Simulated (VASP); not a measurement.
# GdO (P-6m2) in VASP: a series of runs

GdO is run at these levels: PBE, PBEsol-based global hybrid with 25 % exact exchange, PBEsol-based screened hybrid with 25 % exact exchange; tasks: single point.

Everything below comes from runs of VASP 6.6.1. Logs are shortened: lines on timing, memory, paths and dates and some standing lists are left out, and cuts for length are marked.

## (1) The cell of the first run

It takes space group P-6m2 (No. 187, hexagonal). Conventional cell: a = 3.113 Å, b = 3.113 Å, c = 3.038 Å, α = 90.00°, β = 90.00°, γ = 120.00°. Within 3.2 Å of Gd (site symmetry -6m2) lie 6 O at 2.35 Å and 8 Gd at 3.04 to 3.11 Å. Within 3.2 Å of O (site symmetry -6m2) lie 6 Gd at 2.35 Å and 8 O at 3.04 to 3.11 Å.

## (2) Single point, PBE

Input file INCAR:

```
SYSTEM = GdO
ALGO = All
EDIFF = 1E-6
ENCUT = 800
GGA = PE
GGA_COMPAT = .FALSE.
ISEARCH = 1
ISIF = 2
ISMEAR = -1
KPAR = 4
LASPH = .TRUE.
LCHARG = .FALSE.
LMAXMIX = 6
LREAL = .FALSE.
LWAVE = .FALSE.
NBANDS = 19
NELM = 300
PREC = Accurate
SIGMA = 0.05
```

Input file KPOINTS:

```
k-points
0
G
  10 10 9
  0 0 0
```

Input file POSCAR:

```
GdO
1.0
    3.1132995800      0.0000000000      0.0000000000
   -1.5566497900      2.6961965200      0.0000000000
    0.0000000000      0.0000000000      3.0384261400
Gd O
1 1
Direct
    0.0000000000      0.0000000000      0.0000000000
    0.6666666667      0.3333333333      0.5000000000
```

Potentials or basis: VASP PAW PBE potentials, release 64 (Gd, O).

Started as:

```sh
$ cat potpaw_PBE.64/Gd/POTCAR potpaw_PBE.64/O/POTCAR > POTCAR
$ mpirun -np 4 vasp_std > vasp.out
```

OUTCAR:

```text
SYSTEM = GdO
   EDIFF = 1E-6
   ENCUT = 800
   GGA = PE
   ISIF = 2
   ISMEAR = -1
   LASPH = .TRUE.
   LREAL = .FALSE.
   NELM = 300
   PREC = Accurate

 ion  position               nearest neighbor table
   1  0.000  0.000  0.000-   2 2.35   2 2.35   2 2.35   2 2.35   2 2.35   2 2.35
   2  0.667  0.333  0.500-   1 2.35   1 2.35   1 2.35   1 2.35   1 2.35   1 2.35

  LATTYP: Found a hexagonal cell.
 ALAT       =     3.1132995800
 C/A-ratio  =     0.9759504545

  Lattice vectors:

 A1 = (   3.1132995800,   0.0000000000,   0.0000000000)
 A2 = (  -1.5566497900,   2.6961965200,   0.0000000000)
 A3 = (   0.0000000000,   0.0000000000,   3.0384261400)

Analysis of symmetry for initial positions (statically):
=====================================================================
 Subroutine PRICEL returns:
 Original cell was already a primitive cell.

 Routine SETGRP: Setting up the symmetry group for a
 hexagonal supercell.

 Subroutine GETGRP returns: Found 12 space group operations
 (whereof 12 operations were pure point group operations)
 out of a pool of 24 trial point group operations.

The static configuration has the point symmetry D_3h.

Analysis of symmetry for dynamics (positions and initial velocities):
=====================================================================
 Subroutine PRICEL returns:
 Original cell was already a primitive cell.

 Routine SETGRP: Setting up the symmetry group for a
 hexagonal supercell.

 Subroutine GETGRP returns: Found 12 space group operations
 (whereof 12 operations were pure point group operations)
 out of a pool of 24 trial point group operations.

The dynamic configuration has the point symmetry D_3h.

 Subroutine INISYM returns: Found 12 space group operations
 (whereof 12 operations are pure point group operations),
 and found     1 'primitive' translations

----------------------------------------------------------------------------------------

                                     Primitive cell

  volume of cell :      25.5048

  direct lattice vectors                    reciprocal lattice vectors
     3.113299580  0.000000000  0.000000000     0.321202626  0.185446423  0.000000000
    -1.556649790  2.696196520  0.000000000     0.000000000  0.370892846  0.000000000
     0.000000000  0.000000000  3.038426140     0.000000000  0.000000000  0.329117758

  length of vectors
[... 71 lines left out ...]
   NGXF,Y,Z  is equivalent  to a cutoff of  32.04, 32.04, 30.64 a.u.
 SYSTEM =  GdO
   PREC   = accura    normal or accurate (medium, high low for compatibility)
   ISTART =      0    job   : 0-new  1-cont  2-samecut
   ICHARG =      2    charge: 1-file 2-atom 10-const
   ISPIN  =      1    spin polarized calculation?
   LNONCOLLINEAR =      F non collinear calculations
   LSORBIT =      F    spin-orbit coupling
   LASPH  =      T    aspherical Exc in radial PAW
   ENCUT  =  800.0 eV  58.80 Ry    7.67 a.u.   7.18  7.18  7.01*2*pi/ulx,y,z
   NELM   =    300;   NELMIN=  2; NELMDL= -5     # of ELM steps
   EDIFF  = 0.1E-05   stopping-criterion for ELM
   LREAL  =      F    real-space projection
   EDIFFG = 0.1E-04   stopping-criterion for IOM
   NSW    =      0    number of steps for IOM
   IBRION =     -1    ionic relax: 0-MD 1-quasi-New 2-CG
   NFREE  =      0    steps in history (QN), initial steepest desc. (CG)
   ISIF   =      2    stress and relaxation
   ISYM   =      2    0-nonsym 1-usesym 2-fastsym
   POTIM  = 0.5000    time-step for ionic-motion
   TEBEG  =    0.0;   TEEND  =   0.0 temperature during run
   PSTRESS=    0.0 pullay stress
   NELECT =      24.0000    total number of electrons
   NUPDOWN=      -1.0000    fix difference up-down
   EMIN   =  10.00;   EMAX   =-10.00  energy-range for DOS
   EFERMI =   0.00;   METHOD = LEGACY
   ISMEAR =    -1;   SIGMA  =   0.05  broadening in eV -4-tet -1-fermi 0-gaus
   EFERMI_NEDOS =   21; number of points for ismear=-14 and -15
   IALGO  =     58    algorithm
   IMIX   =      4    mixing-type and parameters
     AMIX     =   0.40;   BMIX     =  1.00
     AMIX_MAG =   1.60;   BMIX_MAG =  1.00
  volume/ion in A,a.u.               =      12.75        86.06
  Fermi-wavevector in a.u.,A,eV,Ry     =   1.604248  3.031589 35.016116  2.573612
  Thomas-Fermi vector in A             =   2.700783
   LORBIT       =      0    0 simple, 1 ext, 2 COOP (PROOUT), +10 PAW based schemes
   GGA     = PE    functional components
   LHFCALC =     F    Hartree Fock is set to
   AEXX    =    0.0000 exact exchange contribution
   IVDW    =     0    specifies the selected vdW correction
   LEPSILON=     F    determine dielectric tensor
   LRPA    =     F    only Hartree local field effects (RPA)
 non-spin polarized calculation
  energy-cutoff  :      800.00
  volume of cell :       25.50
 maximum number of plane-waves:      1334
 NGX is ok and might be reduce to    30

 number of electron      24.0000003 magnetization

 Free energy of the ion-electron system (eV)
  ---------------------------------------------------
  ext. energy  EPLUGINS =         0.00000000
  ---------------------------------------------------
  free energy    TOTEN  =       -14.52502343 eV

  energy without entropy =      -14.34680466  energy(sigma->0) =      -14.43591404

 E-fermi :   6.1600     XC(G=0): -12.6044

 val. band max:        6.1595218868   @ k =   0.5000   0.0000   0.0000
 cond. band min:       6.1604398084   @ k =   0.0000   0.0000   0.3333
 fundamental gap:      0.0009179215
 Fermi energy:         6.1600267646

 k-point     1 :       0.0000    0.0000    0.0000
  band No.  band energies     occupation
      1     -36.2124      2.00000
      2     -13.5664      2.00000
      3     -13.4816      2.00000
      4     -13.2289      2.00000
      5     -13.2289      2.00000
      6       1.4888      2.00000
[... 505 lines left out ...]
      6      -0.1913      2.00000
[... 11 lines left out ...]
     18      12.0969      0.00000
     19      13.7592      0.00000

 [... further k-points ...]
[... 5 lines left out ...]
  --------------------------------------------------------------------------------------
  -------------------------------------------------------------------------------------
  Total        3.2856434      3.2856433      2.6275666      0.0000000      0.0000000      0.0000000
  in kB      206.4000807    206.4000798    165.0605062      0.0000000      0.0000000      0.0000000
  external PRESSURE =     192.6202222 kB  Pullay stress =       0.0000000 kB

 VOLUME and BASIS-vectors are now :
 -----------------------------------------------------------------------------
  energy-cutoff  :      800.00
  volume of cell :       25.50
      direct lattice vectors                 reciprocal lattice vectors
     3.113299580  0.000000000  0.000000000     0.321202626  0.185446423  0.000000000
    -1.556649790  2.696196520  0.000000000     0.000000000  0.370892846  0.000000000
     0.000000000  0.000000000  3.038426140     0.000000000  0.000000000  0.329117758

 POSITION                                       TOTAL-FORCE (eV/Angst)
 -----------------------------------------------------------------------------------
      0.00000      0.00000      0.00000        -0.000000     -0.000000      0.000000
      1.55665      0.89873      1.51921         0.000000      0.000000      0.000000
 -----------------------------------------------------------------------------------
    total drift:                               -0.000000     -0.000000      0.000000

  FREE ENERGIE OF THE ION-ELECTRON SYSTEM (eV)
  ---------------------------------------------------
  free  energy   TOTEN  =       -14.5250234260 eV

  energy  without entropy=      -14.3468254765  energy(sigma->0) =      -14.43592445
```

Run time: 2 min. Hardware: 4 MPI ranks of Intel Xeon Platinum 8259CL at 2.50GHz (Skylake/Cascade Lake), shared host; peak memory 0.27 GiB.

What came out:

* Free energy: -14.5250 eV
* Pressure: 19.3 GPa
* Band gap on the k mesh: zero (bands 12 and 13 overlap by 0.19 eV)

Stress tensor (GPa, compression positive):
```
20.64  0.00  0.00
 0.00 20.64  0.00
 0.00  0.00 16.51
```

Caveat: the cell stands under pressure; spin-orbit coupling is left out, which moves the levels of the heavy elements; the run has no spin polarisation; semilocal functionals describe open f shells poorly, which spoils levels, moments and volumes. Spin polarisation is off, so any magnetic state and its effect on volume and gap are missing.

## (3) Single point, PBEsol-based global hybrid with 25 % exact exchange, collinear spin, ferromagnetic start

POSCAR is that of step 2.

Input file INCAR.step1:

```
SYSTEM = GdO
PREC = Accurate ; ENCUT = 520
EDIFF = 1E-5 ; ISMEAR = -1
SIGMA = 0.05 ; LREAL = .False.
LASPH = .True. ; NELM = 150
ALGO = Normal ; ISIF = 2
LWAVE = .True. ; LCHARG = .False.
ISPIN = 2 ; MAGMOM = 7 0
LORBIT = 11 ; LMAXMIX = 6
GGA = PE ; NBANDS = 23
```

Input file INCAR.step2:

```
SYSTEM = GdO
PREC = Accurate ; ENCUT = 520
EDIFF = 1E-6 ; ISMEAR = -1
SIGMA = 0.05 ; LREAL = .False.
LASPH = .True. ; NELM = 150
ALGO = Normal ; ISIF = 2
LWAVE = .False. ; LCHARG = .False.
ISPIN = 2 ; MAGMOM = 7 0
LORBIT = 11 ; LMAXMIX = 6
GGA = PS ; LHFCALC = .True.
AEXX = 0.25 ; PRECFOCK = Normal
ISTART = 1 ; NBANDS = 23
```

Input file KPOINTS:

```
Automatic mesh
0
Gamma
  5 5 5
  0 0 0
```

Potentials or basis: VASP PAW PBE potentials, release 64 (Gd, O).

Started as:

```sh
$ cat potpaw_PBE.64/Gd/POTCAR potpaw_PBE.64/O/POTCAR > POTCAR
$ cp INCAR.step1 INCAR
$ mpirun -np 1 vasp_std > vasp.out
$ cp INCAR.step2 INCAR
$ mpirun -np 1 vasp_std > vasp.out
```

OUTCAR:

```text
SYSTEM = GdO
   PREC = Accurate
   ENCUT = 520
   EDIFF = 1E-6
   ISMEAR = -1
   LREAL = .False.
   LASPH = .True.
   NELM = 150
   ISIF = 2
   ISPIN = 2
   LORBIT = 11
   GGA = PS
   LHFCALC = .True.
   AEXX = 0.25
   PRECFOCK = Normal
   ISTART = 1

 ion  position               nearest neighbor table
   1  0.000  0.000  0.000-   2 2.35   2 2.35   2 2.35   2 2.35   2 2.35   2 2.35
   2  0.667  0.333  0.500-   1 2.35   1 2.35   1 2.35   1 2.35   1 2.35   1 2.35

  LATTYP: Found a hexagonal cell.
 ALAT       =     3.1132995800
 C/A-ratio  =     0.9759504545

  Lattice vectors:

 A1 = (   3.1132995800,   0.0000000000,   0.0000000000)
 A2 = (  -1.5566497900,   2.6961965200,   0.0000000000)
 A3 = (   0.0000000000,   0.0000000000,   3.0384261400)

Analysis of symmetry for initial positions (statically):
[... 588 lines left out ...]
  band No.  band energies     occupation
      1     -38.8807      1.00000
      2     -16.4634      1.00000
      3     -15.1567      1.00000
      4     -14.8353      1.00000
      5     -14.8353      1.00000
      6       0.0092      1.00000
[... 379 lines left out ...]
     22      22.2394      0.00000
     23      23.3286      0.00000

------------------------ aborting loop because EDIFF is reached ----------------------------------------

  FORCE on cell =-STRESS in cart. coord.  units (eV):
  Direction    XX          YY          ZZ          XY          YZ          ZX
  --------------------------------------------------------------------------------------
  -------------------------------------------------------------------------------------
  Total        4.2030561      4.2030561      3.0370829      0.0000000      0.0000000      0.0000000
  in kB      264.0308251    264.0308240    190.7858164      0.0000000      0.0000000      0.0000000
  external PRESSURE =     239.6158218 kB  Pullay stress =       0.0000000 kB

 VOLUME and BASIS-vectors are now :
 -----------------------------------------------------------------------------
  energy-cutoff  :      520.00
  volume of cell :       25.50
      direct lattice vectors                 reciprocal lattice vectors
     3.113299580  0.000000000  0.000000000     0.321202626  0.185446423  0.000000000
    -1.556649790  2.696196520  0.000000000     0.000000000  0.370892846  0.000000000
     0.000000000  0.000000000  3.038426140     0.000000000  0.000000000  0.329117758

 POSITION                                       TOTAL-FORCE (eV/Angst)
 -----------------------------------------------------------------------------------
      0.00000      0.00000      0.00000        -0.000000     -0.000000      0.000000
      1.55665      0.89873      1.51921         0.000000      0.000000      0.000000
 -----------------------------------------------------------------------------------
    total drift:                               -0.000003      0.000013     -0.000001

  FREE ENERGIE OF THE ION-ELECTRON SYSTEM (eV)
  ---------------------------------------------------
  free  energy   TOTEN  =       -38.1309105855 eV

  energy  without entropy=      -38.1293628677  energy(sigma->0) =      -38.13013673

 total charge

# of ion       s       p       d       f       tot
--------------------------------------------------
    1        2.033   5.648   0.765   7.000  15.445
    2        1.562   3.513   0.000   0.000   5.075
--------------------------------------------------
tot          3.595   9.161   0.765   7.000  20.520

 magnetization (x)

# of ion       s       p       d       f       tot
--------------------------------------------------
    1       -0.008  -0.057   0.062   6.867   6.864
    2       -0.004  -0.034   0.000   0.000  -0.039
--------------------------------------------------
tot         -0.013  -0.092   0.062   6.867   6.825
```

OUTCAR.step1:

```text
SYSTEM = GdO
   PREC = Accurate
   ENCUT = 520
   EDIFF = 1E-5
   ISMEAR = -1
   LREAL = .False.
[... 1022 lines left out ...]

 total charge

# of ion       s       p       d       f       tot
--------------------------------------------------
    1        2.034   5.633   0.732   7.109  15.509
    2        1.563   3.496   0.000   0.000   5.059
--------------------------------------------------
tot          3.598   9.129   0.732   7.109  20.568

 magnetization (x)

# of ion       s       p       d       f       tot
--------------------------------------------------
    1       -0.008  -0.074   0.067   6.674   6.660
    2       -0.003  -0.016   0.000   0.000  -0.019
--------------------------------------------------
tot         -0.010  -0.090   0.067   6.674   6.642
```

Run time: 59 min. Hardware: 1 thread of AMD EPYC 7R13 (Zen 3), shared host; peak memory 0.15 GiB.

Results:

| Quantity | Value |
| --- | --- |
| Free energy | -38.1309 eV |
| Pressure | 24.0 GPa |
| Net moment | 7.01 μB per cell |
| Site moments | Gd +6.86; O -0.04 μB |
| Valence electrons inside the program's atomic spheres | Gd 15.45; O 5.08 |

Levels at points of the mesh, in eV from the Fermi level:
Spin up:
```
           k point  band 14  band 15  band 16  band 17  band 18  band 19
(0.00, 0.00, 0.00)    -7.03    -5.73    -3.77     1.47     4.35     4.35
```
Spin down:
```tsv
k point	band 6	band 7	band 8	band 9	band 10	band 11	band 12	band 13
(0.00, 0.00, 0.00)	-7.22	-7.22	-6.20	-2.97	1.10	4.00	4.00	4.28
```

Caveat: the k points lie up to 0.47 Å⁻¹ apart; the PAW data sets were made with another functional, which shifts forces and pressure a little; spin-orbit coupling is left out, which moves the levels of the heavy elements; a cell with one magnetic atom can't hold antiferromagnetic order, which such compounds often take. The state reached can hang on the start; a lower one may exist.

## (4) Single point, PBEsol-based global hybrid with 25 % exact exchange, collinear spin, ferromagnetic start

This run uses another cell than the first one, of 14.63 Å³/atom.

Input file POSCAR:

```
GdO
1.0
    3.2784045140      0.0000000000      0.0000000000
   -1.6392022570      2.8391815930      0.0000000000
    0.0000000000      0.0000000000      3.1444766320
Gd O
1 1
Direct
    0.0000000000      0.0000000000      0.0000000000
    0.6666666667      0.3333333333      0.5000000000
```

Input file INCAR.step1:

```
SYSTEM = GdO
  PREC = Accurate
  ENCUT = 520
  EDIFF = 1E-5
  ISMEAR = -1
  SIGMA = 0.05
  LREAL = .FALSE.
  LASPH = .TRUE.
  NELM = 150
  ALGO = Normal
  ISIF = 2
  LWAVE = .TRUE.
  LCHARG = .FALSE.
  ISPIN = 2
  MAGMOM = 7 0
  LORBIT = 11
  LMAXMIX = 6
  GGA = PE
  NBANDS = 23
  KPAR = 2
```

Input file INCAR.step2:

```
SYSTEM = GdO
  PREC = Accurate
  ENCUT = 520
  EDIFF = 1E-7
  ISMEAR = -1
  SIGMA = 0.05
  LREAL = .FALSE.
  LASPH = .TRUE.
  NELM = 150
  ALGO = Normal
  ISIF = 2
  LWAVE = .FALSE.
  LCHARG = .FALSE.
  ISPIN = 2
  MAGMOM = 7 0
  LORBIT = 11
  LMAXMIX = 6
  GGA = PS
  LHFCALC = .TRUE.
  AEXX = 0.25
  PRECFOCK = Normal
  ISTART = 1
  NBANDS = 23
  KPAR = 2
```

Input file KPOINTS:

```
regular mesh
0
G
  5 5 5
  0 0 0
```

Started as:

```sh
$ cat potpaw_PBE.64/Gd/POTCAR potpaw_PBE.64/O/POTCAR > POTCAR
$ cp INCAR.step1 INCAR
$ mpirun -np 2 vasp_std > vasp.out
$ cp INCAR.step2 INCAR
$ mpirun -np 2 vasp_std > vasp.out
```

Wall time 43 min (2 MPI ranks of Intel Xeon Platinum 8375C at 2.90GHz (Ice Lake), shared host); peak memory 0.17 GiB.

The run converged. Its results:

```
Free energy                                           : -38.6453 eV
Pressure                                              : 0.2 GPa
Net moment                                            : 7.79 μB per cell
Site moments                                          : Gd +7.19; O -0.04 μB
Valence electrons inside the program's atomic spheres : Gd 15.28; O 5.01
```

Stress tensor (GPa, compression positive):
```
 0.38  0.00  0.00
 0.00  0.38  0.00
 0.00  0.00 -0.21
```

Levels at points of the mesh, in eV from the Fermi level:
Spin up:
```tsv
k point	band 12	band 13	band 14	band 15	band 16	band 17	band 18	band 19	band 20	band 21
(0.00, 0.00, 0.00)	-8.60	-6.52	-6.52	-5.50	-3.79	-0.25	3.74	3.74	6.81	6.81
```
Spin down:
| k point | band 4 | band 5 | band 6 | band 7 | band 8 | band 9 | band 10 | band 11 | band 12 | band 13 |
| --- | --- | --- | --- | --- | --- | --- | --- | --- | --- | --- |
| (0.00, 0.00, 0.00) | -22.17 | -22.17 | -6.50 | -6.50 | -5.71 | -1.29 | 1.29 | 3.94 | 3.94 | 4.09 |

Caveat: the k points lie up to 0.44 Å⁻¹ apart; the PAW data sets were made with another functional, which shifts forces and pressure a little; spin-orbit coupling is left out, which moves the levels of the heavy elements; a cell with one magnetic atom can't hold antiferromagnetic order, which such compounds often take.

[end of part 1 of 2]

The gap in the log of VASP goes by the Fermi energy; the results here count the filled bands.